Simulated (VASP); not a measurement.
# Ca2Eu (P4/nmm) in VASP: single point with PBE

Aim: the single point of Ca2Eu with PBE.

Program: VASP 6.6.1. These are calculated values, not measurements. Logs are shortened: lines on timing, memory, paths and dates and some standing lists are left out, and cuts for length are marked.

**1. The cell of the first run**

It takes space group P4/nmm (No. 129, tetragonal). The conventional cell has a = 4.387 Å, b = 4.387 Å, c = 9.080 Å, α = 90.00°, β = 90.00°, γ = 90.00°. Ca (site symmetry -4m2) has 8 Ca at 3.10 to 4.01 Å and 4 Eu at 3.36 Å within 4.1 Å. Within 4.2 Å of Ca (site symmetry 4mm) lie 5 Eu at 3.18 to 3.21 Å and 8 Ca at 3.90 to 4.01 Å. Within 4.2 Å of Eu (site symmetry 4mm) lie 9 Ca at 3.18 to 3.36 Å.

**2. Single point, PBE, collinear spin, antiferromagnetic start**

INCAR

```
ALGO = Normal
EDIFF = 1E-7
ENCUT = 520
GGA = PE
ISIF = 2
ISMEAR = 0
ISPIN = 2
LASPH = True
LCHARG = False
LMAXMIX = 6
LORBIT = 11
LREAL = False
LWAVE = False
MAGMOM = 0 0 0 0 7 -7
NBANDS = 50
NELM = 150
PREC = Accurate
SIGMA = 0.0132
```

KPOINTS

```
k-points
0
Gamma
  6 6 3
```

POSCAR

```
Ca2Eu
1.0
    4.3865610800      0.0000000000      0.0000000000
    0.0000000000      4.3865610800      0.0000000000
    0.0000000000      0.0000000000      9.0797510800
Ca Eu
4 2
Direct
    0.0000000000      0.0000000000      0.0000000000
    0.5000000000      0.5000000000      0.0000000000
    0.5000000000      0.0000000000      0.6300000000
    0.0000000000      0.5000000000      0.3700000000
    0.5000000000      0.0000000000      0.2800000000
    0.0000000000      0.5000000000      0.7200000000
```

Potentials or basis: VASP PAW PBE potentials, release 64 (Ca_sv, Eu).

Run with:

```bash
$ cat potpaw_PBE.64/Ca_sv/POTCAR potpaw_PBE.64/Eu/POTCAR > POTCAR
$ mpirun -np 1 vasp_std > vasp.out
```

OUTCAR:

```text
EDIFF = 1E-7
   ENCUT = 520
   GGA = PE
   ISIF = 2
   ISMEAR = 0
   ISPIN = 2
   LASPH = True
   LORBIT = 11
   LREAL = False
   NELM = 150
   PREC = Accurate

 ion  position               nearest neighbor table
   1  0.000  0.000  0.000-   2 3.10   2 3.10   2 3.10   2 3.10   6 3.36   6 3.36   5 3.36   5 3.36

   2  0.500  0.500  0.000-   1 3.10   1 3.10   1 3.10   1 3.10   5 3.36   6 3.36   6 3.36   5 3.36

   3  0.500  0.000  0.630-   5 3.18   6 3.21   6 3.21   6 3.21   6 3.21
   4  0.000  0.500  0.370-   6 3.18   5 3.21   5 3.21   5 3.21   5 3.21
   5  0.500  0.000  0.280-   3 3.18   4 3.21   4 3.21   4 3.21   4 3.21   1 3.36   1 3.36   2 3.36
                             2 3.36
   6  0.000  0.500  0.720-   4 3.18   3 3.21   3 3.21   3 3.21   3 3.21   1 3.36   2 3.36   2 3.36
                             1 3.36

  LATTYP: Found a simple tetragonal cell.
 ALAT       =     4.3865610800
 C/A-ratio  =     2.0699018923

  Lattice vectors:

 A1 = (   4.3865610800,   0.0000000000,   0.0000000000)
 A2 = (   0.0000000000,   4.3865610800,   0.0000000000)
 A3 = (   0.0000000000,   0.0000000000,   9.0797510800)

Analysis of symmetry for initial positions (statically):
=====================================================================
 Subroutine PRICEL returns:
 Original cell was already a primitive cell.

 Routine SETGRP: Setting up the symmetry group for a
 simple tetragonal supercell.

 Subroutine GETGRP returns: Found 16 space group operations
 (whereof  8 operations were pure point group operations)
 out of a pool of 16 trial point group operations.

The static configuration has the point symmetry D_2d.
 The point group associated with its full space group is D_4h.

Analysis of symmetry for dynamics (positions and initial velocities):
=====================================================================
 Subroutine PRICEL returns:
 Original cell was already a primitive cell.

 Routine SETGRP: Setting up the symmetry group for a
 simple tetragonal supercell.

 Subroutine GETGRP returns: Found 16 space group operations
 (whereof  8 operations were pure point group operations)
 out of a pool of 16 trial point group operations.

The dynamic configuration has the point symmetry D_2d.
 The point group associated with its full space group is D_4h.

Analysis of structural, dynamic, and magnetic symmetry:
=====================================================================
 Subroutine PRICEL returns:
 Original cell was already a primitive cell.

 Routine SETGRP: Setting up the symmetry group for a
 simple tetragonal supercell.

 Subroutine GETGRP returns: Found 16 space group operations
 (whereof  8 operations were pure point group operations)
 out of a pool of 16 trial point group operations.

The overall configuration has the point symmetry D_2d.
 The point group associated with its full space group is D_4h.

 Subroutine INISYM returns: Found 16 space group operations
 (whereof  8 operations are pure point group operations),
 and found     1 'primitive' translations

----------------------------------------------------------------------------------------

                                     Primitive cell

  volume of cell :     174.7118

  direct lattice vectors                    reciprocal lattice vectors
     4.386561080  0.000000000  0.000000000     0.227969013  0.000000000  0.000000000
     0.000000000  4.386561080  0.000000000     0.000000000  0.227969013  0.000000000
     0.000000000  0.000000000  9.079751080     0.000000000  0.000000000  0.110135178

  length of vectors
     4.386561080  4.386561080  9.079751080     0.227969013  0.227969013  0.110135178

  position of ions in fractional coordinates (direct lattice)
     0.000000000  0.000000000  0.000000000
     0.500000000  0.500000000  0.000000000
     0.500000000  0.000000000  0.630000000
     0.000000000  0.500000000  0.370000000
     0.500000000  0.000000000  0.280000000
     0.000000000  0.500000000  0.720000000

  ion indices of the primitive-cell ions
   primitive index   ion index
                 1           1
                 2           2
                 3           3
                 4           4
                 5           5
                 6           6

----------------------------------------------------------------------------------------

 KPOINTS: k-points

Automatic generation of k-mesh.
 Grid dimensions read from file:
 generate k-points for:    6    6    3

 Generating k-lattice:

  Cartesian coordinates                     Fractional coordinates (reciprocal lattice)
     0.037994836  0.000000000  0.000000000     0.166666667  0.000000000  0.000000000
     0.000000000  0.037994836  0.000000000     0.000000000  0.166666667  0.000000000
     0.000000000  0.000000000  0.036711726     0.000000000  0.000000000  0.333333333

  Length of vectors
     0.037994836  0.037994836  0.036711726

  Shift w.r.t. Gamma in fractional coordinates (k-lattice)
     0.000000000  0.000000000  0.000000000

 Subroutine IBZKPT returns following result:
 ===========================================

 Found     20 irreducible k-points:

 Following reciprocal coordinates:
            Coordinates               Weight
  0.000000  0.000000  0.000000      1.000000
  0.166667  0.000000  0.000000      4.000000
  0.333333  0.000000  0.000000      4.000000
  0.500000  0.000000  0.000000      2.000000
  0.166667  0.166667  0.000000      4.000000
  0.333333  0.166667  0.000000      8.000000
[... 12 lines left out ...]
  0.500000  0.333333  0.333333      8.000000
  0.500000  0.500000  0.333333      2.000000
   k-points           NKPTS =     20   k-points in BZ     NKDIM =     20   number of bands    NBANDS=     50
   number of dos      NEDOS =    301   number of ions     NIONS =      6
   total plane-waves  NPLWV =  90720
   dimension x,y,z NGX =    36 NGY =   36 NGZ =   70
   dimension x,y,z NGXF=    72 NGYF=   72 NGZF=  140
   ions per type =               4   2
   NGX,Y,Z   is equivalent  to a cutoff of  13.64, 13.64, 12.82 a.u.
   NGXF,Y,Z  is equivalent  to a cutoff of  27.29, 27.29, 25.63 a.u.
 SYSTEM =  unknown system
   PREC   = accura    normal or accurate (medium, high low for compatibility)
   ISTART =      0    job   : 0-new  1-cont  2-samecut
   ICHARG =      2    charge: 1-file 2-atom 10-const
   ISPIN  =      2    spin polarized calculation?
   LNONCOLLINEAR =      F non collinear calculations
   LSORBIT =      F    spin-orbit coupling
   LASPH  =      T    aspherical Exc in radial PAW
   ENCUT  =  520.0 eV  38.22 Ry    6.18 a.u.   8.16  8.16 16.88*2*pi/ulx,y,z
   NELM   =    150;   NELMIN=  2; NELMDL= -5     # of ELM steps
   EDIFF  = 0.1E-06   stopping-criterion for ELM
   LREAL  =      F    real-space projection
   EDIFFG = 0.1E-05   stopping-criterion for IOM
   NSW    =      0    number of steps for IOM
   IBRION =     -1    ionic relax: 0-MD 1-quasi-New 2-CG
   NFREE  =      0    steps in history (QN), initial steepest desc. (CG)
   ISIF   =      2    stress and relaxation
   ISYM   =      2    0-nonsym 1-usesym 2-fastsym
   POTIM  = 0.5000    time-step for ionic-motion
   TEBEG  =    0.0;   TEEND  =   0.0 temperature during run
   PSTRESS=    0.0 pullay stress
   NELECT =      74.0000    total number of electrons
   NUPDOWN=      -1.0000    fix difference up-down
   EMIN   =  10.00;   EMAX   =-10.00  energy-range for DOS
   EFERMI =   0.00;   METHOD = LEGACY
   ISMEAR =     0;   SIGMA  =   0.01  broadening in eV -4-tet -1-fermi 0-gaus
   EFERMI_NEDOS =   21; number of points for ismear=-14 and -15
   IALGO  =     38    algorithm
   IMIX   =      4    mixing-type and parameters
     AMIX     =   0.40;   BMIX     =  1.00
     AMIX_MAG =   1.60;   BMIX_MAG =  1.00
  volume/ion in A,a.u.               =      29.12       196.50
  Fermi-wavevector in a.u.,A,eV,Ry     =   1.229451  2.323326 20.565890  1.511550
  Thomas-Fermi vector in A             =   2.364338
   LORBIT       =     11    0 simple, 1 ext, 2 COOP (PROOUT), +10 PAW based schemes
   GGA     = PE    functional components
   LHFCALC =     F    Hartree Fock is set to
   AEXX    =    0.0000 exact exchange contribution
   IVDW    =     0    specifies the selected vdW correction
   LEPSILON=     F    determine dielectric tensor
   LRPA    =     F    only Hartree local field effects (RPA)
 spin polarized calculation
 Gauss-broadening in eV      SIGMA  =   0.01
  energy-cutoff  :      520.00
  volume of cell :      174.71
 maximum number of plane-waves:      4776
 NGX is ok and might be reduce to    36

 number of electron      74.0000018 magnetization      -0.0000000

 number of electron      74.0000018 magnetization       0.0000000

 Free energy of the ion-electron system (eV)
  ---------------------------------------------------
  ext. energy  EPLUGINS =         0.00000000
  ---------------------------------------------------
  free energy    TOTEN  =       -27.09441934 eV

  energy without entropy =      -27.09375725  energy(sigma->0) =      -27.09408830

 E-fermi :   3.5420     XC(G=0):  -9.4385

 val. band max:        3.5140083531   @ k =   0.1667   0.0000   0.0000
 cond. band min:       3.5478786297   @ k =   0.5000   0.1667   0.3333
 fundamental gap:      0.0338702766
 Fermi energy:         3.5419704057

 spin component 1

 k-point     1 :       0.0000    0.0000    0.0000
  band No.  band energies     occupation
      1     -37.8952      1.00000
      2     -37.6294      1.00000
      3     -37.5110      1.00000
      4     -37.4878      1.00000
      5     -37.4745      1.00000
      6     -34.7061      1.00000
[... 41 lines left out ...]
     48       6.3999      0.00000
     49       6.4783      0.00000

 k-point     2 :       0.1667    0.0000    0.0000
  band No.  band energies     occupation
      1     -37.8899      1.00000
      2     -37.6192      1.00000
      3     -37.5152      1.00000
      4     -37.4871      1.00000
      5     -37.4850      1.00000
      6     -34.7063      1.00000
[... 928 lines left out ...]
 k-point    20 :       0.5000    0.5000    0.3333
  band No.  band energies     occupation
      1     -37.8688      1.00000
      2     -37.5521      1.00000
      3     -37.5521      1.00000
      4     -37.5269      1.00000
      5     -37.4836      1.00000
      6     -34.7035      1.00000
[... 41 lines left out ...]
     48       6.0769      0.00000
     49       6.2482      0.00000
 Fermi energy:         3.5419704057

 spin component 2

 k-point     1 :       0.0000    0.0000    0.0000
  band No.  band energies     occupation
      1     -37.8952      1.00000
      2     -37.6294      1.00000
      3     -37.5110      1.00000
      4     -37.4878      1.00000
      5     -37.4745      1.00000
      6     -34.7061      1.00000
[... 41 lines left out ...]
     48       6.3999      0.00000
     49       6.4782      0.00000

 k-point     2 :       0.1667    0.0000    0.0000
  band No.  band energies     occupation
      1     -37.8899      1.00000
      2     -37.6192      1.00000
      3     -37.5152      1.00000
      4     -37.4871      1.00000
      5     -37.4850      1.00000
      6     -34.7063      1.00000
[... 928 lines left out ...]
 k-point    20 :       0.5000    0.5000    0.3333
  band No.  band energies     occupation
      1     -37.8688      1.00000
      2     -37.5521      1.00000
      3     -37.5521      1.00000
      4     -37.5269      1.00000
      5     -37.4836      1.00000
      6     -34.7035      1.00000
[... 41 lines left out ...]
     48       6.0769      0.00000
     49       6.2482      0.00000
 [bands above 49 left out]

------------------------ aborting loop because EDIFF is reached ----------------------------------------

  FORCE on cell =-STRESS in cart. coord.  units (eV):
  Direction    XX          YY          ZZ          XY          YZ          ZX
  --------------------------------------------------------------------------------------
  -------------------------------------------------------------------------------------
  Total       11.6948241     11.6948241     10.4136876      0.0000000      0.0000000      0.0000000
  in kB      107.2462147    107.2462147     95.4976802      0.0000000      0.0000000      0.0000000
  external PRESSURE =     103.3300365 kB  Pullay stress =       0.0000000 kB

 VOLUME and BASIS-vectors are now :
 -----------------------------------------------------------------------------
  energy-cutoff  :      520.00
  volume of cell :      174.71
      direct lattice vectors                 reciprocal lattice vectors
     4.386561080  0.000000000  0.000000000     0.227969013  0.000000000  0.000000000
     0.000000000  4.386561080  0.000000000     0.000000000  0.227969013  0.000000000
     0.000000000  0.000000000  9.079751080     0.000000000  0.000000000  0.110135178

 POSITION                                       TOTAL-FORCE (eV/Angst)
 -----------------------------------------------------------------------------------
      0.00000      0.00000      0.00000         0.000000      0.000000     -0.000000
      2.19328      2.19328      0.00000         0.000000     -0.000000     -0.000000
      2.19328      0.00000      5.72024         0.000000     -0.000000      0.212873
      0.00000      2.19328      3.35951         0.000000     -0.000000     -0.212873
      2.19328      0.00000      2.54233         0.000000     -0.000000      0.226743
      0.00000      2.19328      6.53742        -0.000000     -0.000000     -0.226743
 -----------------------------------------------------------------------------------
    total drift:                                0.000000      0.000000      0.000000

  FREE ENERGIE OF THE ION-ELECTRON SYSTEM (eV)
  ---------------------------------------------------
  free  energy   TOTEN  =       -27.0944193437 eV

  energy  without entropy=      -27.0937572484  energy(sigma->0) =      -27.09408830

 total charge

# of ion       s       p       d       f       tot
--------------------------------------------------
    1        2.115   5.832   0.326   0.000   8.272
    2        2.115   5.832   0.326   0.000   8.272
    3        2.095   5.830   0.303   0.000   8.229
    4        2.095   5.830   0.303   0.000   8.229
    5        2.099   5.681   0.512   6.609  14.901
    6        2.099   5.681   0.512   6.609  14.901
--------------------------------------------------
tot         12.618  34.688   2.282  13.218  62.805

 magnetization (x)

# of ion       s       p       d       f       tot
--------------------------------------------------
    1        0.000   0.000   0.000   0.000   0.000
    2        0.000   0.000   0.000   0.000   0.000
    3       -0.004  -0.006  -0.041   0.000  -0.051
    4        0.004   0.006   0.041   0.000   0.051
    5        0.006  -0.087   0.245   6.600   6.765
    6       -0.006   0.087  -0.245  -6.600  -6.765
--------------------------------------------------
tot          0.000   0.000  -0.000   0.000  -0.000
```

It took 20 min on 1 thread of Intel Xeon Platinum 8259CL at 2.50GHz (Skylake/Cascade Lake), shared host; peak memory 0.53 GiB.

Results:

- Free energy: -27.0944 eV
- Pressure: 10.3 GPa
- Largest force: 0.227 eV/Å
- Band gap on the k mesh: zero (filled and empty bands overlap)
- Net moment: 0.00 μB per cell
- Site moments: Ca +0.00, -0.05, +0.05 (each value once); Eu +6.76, -6.76 μB
- Valence electrons inside the program's atomic spheres: Ca 8.27, 8.23 (each value once); Eu 14.90

Forces on the atoms (eV/Å):
```
Ca   0.000  0.000  0.000
Ca   0.000  0.000  0.000
Ca   0.000  0.000  0.213
Ca   0.000  0.000 -0.213
Eu   0.000  0.000  0.227
Eu   0.000  0.000 -0.227
```

Levels at points of the mesh, in eV from the Fermi level:
Spin up:
```tsv
k point	band 35	band 36	band 37	band 38	band 39	band 40
(0.00, 0.00, 0.00)	-0.38	-0.38	-0.15	0.14	0.63	0.65
(0.50, 0.00, 0.00)	-0.40	-0.35	-0.33	0.15	0.57	0.86
(0.50, 0.50, 0.00)	-0.39	-0.36	0.11	0.25	0.25	1.19
```
Spin down:
```
           k point  band 34  band 35  band 36  band 37  band 38  band 39  band 40  band 41
(0.00, 0.00, 0.00)    -0.40    -0.38    -0.38    -0.15     0.14     0.63     0.65     0.65
(0.50, 0.00, 0.00)    -0.40    -0.40    -0.35    -0.33     0.15     0.57     0.86     0.87
(0.50, 0.50, 0.00)    -0.41    -0.39    -0.36     0.11     0.25     0.25     1.19     1.34
```

Caveat: the cell stands under pressure; the antiferromagnetic order is the one typed at the start, and another may lie lower; spin-orbit coupling is left out, which moves the levels of the heavy elements; semilocal functionals describe open f shells poorly, which spoils levels, moments and volumes.

The gap in the log of VASP goes by the Fermi energy; the results here count the filled bands.